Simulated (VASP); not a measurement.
# Ti2O3 (Pn-3m) in VASP: a series of runs, part 2 of 2

VASP 6.6.1. The steps go on from the part before.

## 3. Single point, PBE

This run uses another cell than the first one, of 11.29 Å³/atom.

The input, INCAR:

```
ALGO = Normal
EDIFF = 1E-6
ENCUT = 600
GGA = PE
GGA_COMPAT = F
ISIF = 2
ISMEAR = -1
LASPH = T
LCHARG = F
LREAL = F
LWAVE = F
NBANDS = 53
NELM = 120
PREC = Accurate
SIGMA = 0.06122561905347299
```

The input, KPOINTS:

```
k-points
0
Gamma
  8 8 8
```

The input, POSCAR:

```
Ti2O3
1.0
    4.8326112517      0.0000000000      0.0000000000
    0.0000000000      4.8326112517      0.0000000000
    0.0000000000      0.0000000000      4.8326112517
Ti O
4 6
Direct
    0.2500000000      0.2500000000      0.2500000000
    0.7500000000      0.7500000000      0.2500000000
    0.7500000000      0.2500000000      0.7500000000
    0.2500000000      0.7500000000      0.7500000000
    0.5000000000      0.0000000000      0.0000000000
    0.0000000000      0.5000000000      0.0000000000
    0.0000000000      0.0000000000      0.5000000000
    0.5000000000      0.5000000000      0.0000000000
    0.5000000000      0.0000000000      0.5000000000
    0.0000000000      0.5000000000      0.5000000000
```

Potentials or basis: VASP PAW PBE potentials, release 64 (Ti_sv, O).

Command:

```
$ cat potpaw_PBE.64/Ti_sv/POTCAR potpaw_PBE.64/O/POTCAR > POTCAR
$ mpirun -np 1 vasp_std > vasp.out
```

It took 3.3 min on 1 thread of Oxide Virtual Turin-like, shared host; peak memory 0.32 GiB.

It converged, with:

```
Free energy            : -86.7169 eV
Pressure               : -7.1 GPa
Band gap on the k mesh : zero (bands 42 and 43 overlap by 0.26 eV)
```

Levels at points of the mesh, in eV from the Fermi level:
```csv
k point,band 38,band 39,band 40,band 41,band 42,band 43,band 44,band 45,band 46,band 47
"(0.00, 0.00, 0.00)",-2.69,-2.03,-2.03,-2.03,-0.13,-0.13,-0.13,0.09,0.09,0.76
"(0.50, 0.00, 0.00)",-2.92,-2.18,-2.18,-1.14,-1.14,0.39,0.39,0.41,0.41,0.47
"(0.50, 0.50, 0.00)",-4.58,-2.80,-2.80,-0.48,-0.48,0.14,0.14,0.28,0.28,0.48
"(0.50, 0.50, 0.50)",-4.06,-4.06,-4.06,-1.10,0.11,0.11,0.11,0.36,0.36,0.43
```

Caveat: the cell stands under tension; semilocal functionals often make such compounds metallic where correlation or magnetic order opens a gap, which also shifts bond lengths.

## 4. Single point, PBE

This run uses another cell than the first one, of 11.29 Å³/atom.

The input, INCAR:

```
SYSTEM = Ti2O3
  PREC = Accurate
  ENCUT = 600
  EDIFF = 1E-6
  ISMEAR = -1
  SIGMA = 0.06122561905347299
  LREAL = .FALSE.
  LASPH = .TRUE.
  NELM = 120
  ALGO = Normal
  ISIF = 2
  LWAVE = .FALSE.
  LCHARG = .FALSE.
  GGA = PE
  NBANDS = 53
  GGA_COMPAT = .FALSE.
```

The input, KPOINTS:

```
Automatic mesh
0
G
  8 8 8
  0 0 0
```

POSCAR is that of step 3.

Command:

```
$ cat potpaw_PBE.64/Ti_sv/POTCAR potpaw_PBE.64/O/POTCAR > POTCAR
$ mpirun -np 1 vasp_std > vasp.out
```

Run time: 5.3 min. Hardware: 1 thread of Oxide Virtual Turin-like, shared host; peak memory 0.32 GiB.

Results (log left out):

```
Free energy            : -86.7169 eV
Pressure               : -7.1 GPa
Band gap on the k mesh : zero (bands 42 and 43 overlap by 0.26 eV)
```

Levels at points of the mesh, in eV from the Fermi level:
| k point | band 38 | band 39 | band 40 | band 41 | band 42 | band 43 | band 44 | band 45 | band 46 | band 47 |
| --- | --- | --- | --- | --- | --- | --- | --- | --- | --- | --- |
| (0.00, 0.00, 0.00) | -2.69 | -2.03 | -2.03 | -2.03 | -0.13 | -0.13 | -0.13 | 0.09 | 0.09 | 0.76 |
| (0.50, 0.00, 0.00) | -2.92 | -2.18 | -2.18 | -1.14 | -1.14 | 0.39 | 0.39 | 0.41 | 0.41 | 0.47 |
| (0.50, 0.50, 0.00) | -4.58 | -2.80 | -2.80 | -0.48 | -0.48 | 0.14 | 0.14 | 0.28 | 0.28 | 0.48 |
| (0.50, 0.50, 0.50) | -4.06 | -4.06 | -4.06 | -1.10 | 0.11 | 0.11 | 0.11 | 0.36 | 0.36 | 0.43 |

Caveat: the cell stands under tension; semilocal functionals often make such compounds metallic where correlation or magnetic order opens a gap, which also shifts bond lengths.

## 5. Single point, PBE

This run uses another cell than the first one, of 11.50 Å³/atom.

The input, INCAR:

```
PREC = Accurate ; ENCUT = 600
EDIFF = 1E-6 ; ISMEAR = -1
SIGMA = 0.06122561905347299 ; LREAL = False
LASPH = True ; NELM = 120
ALGO = Normal ; ISIF = 2
LWAVE = False ; LCHARG = False
GGA = PE ; NBANDS = 53
GGA_COMPAT = False
```

The input, KPOINTS:

```
regular mesh
0
Gamma
  8 8 8
```

POSCAR: that of step 4 with these lines changed.

```diff
@@ -2,5 +2,5 @@
 1.0
-    4.8326112517      0.0000000000      0.0000000000
-    0.0000000000      4.8326112517      0.0000000000
-    0.0000000000      0.0000000000      4.8326112517
+    4.8633930450      0.0000000000      0.0000000000
+    0.0000000000      4.8633930450      0.0000000000
+    0.0000000000      0.0000000000      4.8633930450
 Ti O
```

Potentials or basis: VASP PAW PBE potentials, release 64 (Ti_sv, O).

Command:

```
$ cat potpaw_PBE.64/Ti_sv/POTCAR potpaw_PBE.64/O/POTCAR > POTCAR
$ mpirun -np 1 vasp_std > vasp.out
```

OUTCAR:

```text
PREC = Accurate
   ENCUT = 600
   EDIFF = 1E-6
   ISMEAR = -1
   LREAL = False
   LASPH = True
   NELM = 120
   ISIF = 2
   GGA = PE

 ion  position               nearest neighbor table
   1  0.250  0.250  0.250-   5 2.11   6 2.11   7 2.11   8 2.11   9 2.11  10 2.11
   2  0.750  0.750  0.250-   5 2.11   6 2.11   7 2.11   8 2.11   9 2.11  10 2.11
   3  0.750  0.250  0.750-   5 2.11   6 2.11   7 2.11   8 2.11   9 2.11  10 2.11
   4  0.250  0.750  0.750-   5 2.11   6 2.11   7 2.11   8 2.11   9 2.11  10 2.11
   5  0.500  0.000  0.000-   1 2.11   2 2.11   3 2.11   4 2.11
   6  0.000  0.500  0.000-   1 2.11   2 2.11   3 2.11   4 2.11
   7  0.000  0.000  0.500-   1 2.11   2 2.11   3 2.11   4 2.11
   8  0.500  0.500  0.000-   1 2.11   2 2.11   3 2.11   4 2.11
   9  0.500  0.000  0.500-   1 2.11   2 2.11   3 2.11   4 2.11
  10  0.000  0.500  0.500-   1 2.11   2 2.11   3 2.11   4 2.11

  LATTYP: Found a simple cubic cell.
 ALAT       =     4.8633930450

  Lattice vectors:

 A1 = (   4.8633930450,   0.0000000000,   0.0000000000)
 A2 = (   0.0000000000,   4.8633930450,   0.0000000000)
 A3 = (   0.0000000000,   0.0000000000,   4.8633930450)

[... 203 lines left out ...]
      3     -51.1702      2.00000
      4     -51.1702      2.00000
      5     -27.6119      2.00000
      6     -27.6119      2.00000
[... 1333 lines left out ...]
     52       8.5240      0.00000
     53       9.5426      0.00000

 [... further k-points ...]

------------------------ aborting loop because EDIFF is reached ----------------------------------------

  FORCE on cell =-STRESS in cart. coord.  units (eV):
  Direction    XX          YY          ZZ          XY          YZ          ZX
  --------------------------------------------------------------------------------------
  -------------------------------------------------------------------------------------
  Total       -7.3872453     -7.3872453     -7.3872453     -0.0000000     -0.0000000     -0.0000000
  in kB     -102.8904332   -102.8904332   -102.8904332     -0.0000000     -0.0000000     -0.0000000
  external PRESSURE =    -102.8904332 kB  Pullay stress =       0.0000000 kB

 VOLUME and BASIS-vectors are now :
 -----------------------------------------------------------------------------
  energy-cutoff  :      600.00
  volume of cell :      115.03
      direct lattice vectors                 reciprocal lattice vectors
     4.863393045  0.000000000  0.000000000     0.205617763  0.000000000  0.000000000
     0.000000000  4.863393045  0.000000000     0.000000000  0.205617763  0.000000000
     0.000000000  0.000000000  4.863393045     0.000000000  0.000000000  0.205617763

 POSITION                                       TOTAL-FORCE (eV/Angst)
 -----------------------------------------------------------------------------------
      1.21585      1.21585      1.21585         0.000000     -0.000000      0.000000
      3.64754      3.64754      1.21585        -0.000000     -0.000000      0.000000
      3.64754      1.21585      3.64754         0.000000     -0.000000      0.000000
      1.21585      3.64754      3.64754         0.000000      0.000000     -0.000000
      2.43170      0.00000      0.00000        -0.000000      0.000000     -0.000000
      0.00000      2.43170      0.00000        -0.000000      0.000000      0.000000
      0.00000      0.00000      2.43170        -0.000000      0.000000     -0.000000
      2.43170      2.43170      0.00000        -0.000000      0.000000     -0.000000
      2.43170      0.00000      2.43170        -0.000000      0.000000     -0.000000
      0.00000      2.43170      2.43170        -0.000000      0.000000     -0.000000
 -----------------------------------------------------------------------------------
    total drift:                               -0.000000      0.000000     -0.000000

  FREE ENERGIE OF THE ION-ELECTRON SYSTEM (eV)
  ---------------------------------------------------
  free  energy   TOTEN  =       -86.6041344052 eV

  energy  without entropy=      -86.5475521396  energy(sigma->0) =      -86.57584327
```

Run time: 3.4 min. Hardware: 1 thread of Oxide Virtual Turin-like, shared host; peak memory 0.32 GiB.

What came out:

```
Free energy            : -86.6041 eV
Pressure               : -10.3 GPa
Band gap on the k mesh : zero (bands 42 and 43 overlap by 0.25 eV)
```

Caveat: the cell stands under tension; semilocal functionals often make such compounds metallic where correlation or magnetic order opens a gap, which also shifts bond lengths.

## 6. Summary

```tsv
cell	gap on the mesh (eV)	pressure (GPa)
a = 4.801 Å, 10 atoms	none	-3.5
a = 4.833 Å, 10 atoms	none	-7.1
a = 4.863 Å, 10 atoms	none	-10.3
```

Alike in all rows: task single point; level PBE; potentials or basis VASP PAW PBE potentials, release 64 (Ti_sv, O); no spin polarisation; k mesh 8 × 8 × 8; cutoff (eV) 600; smearing fermi-dirac 0.0612256 eV.

Caveats: the cell stands under tension; semilocal functionals often make such compounds metallic where correlation or magnetic order opens a gap, which also shifts bond lengths.

Absolute energies hang on the potentials; compare differences alone.
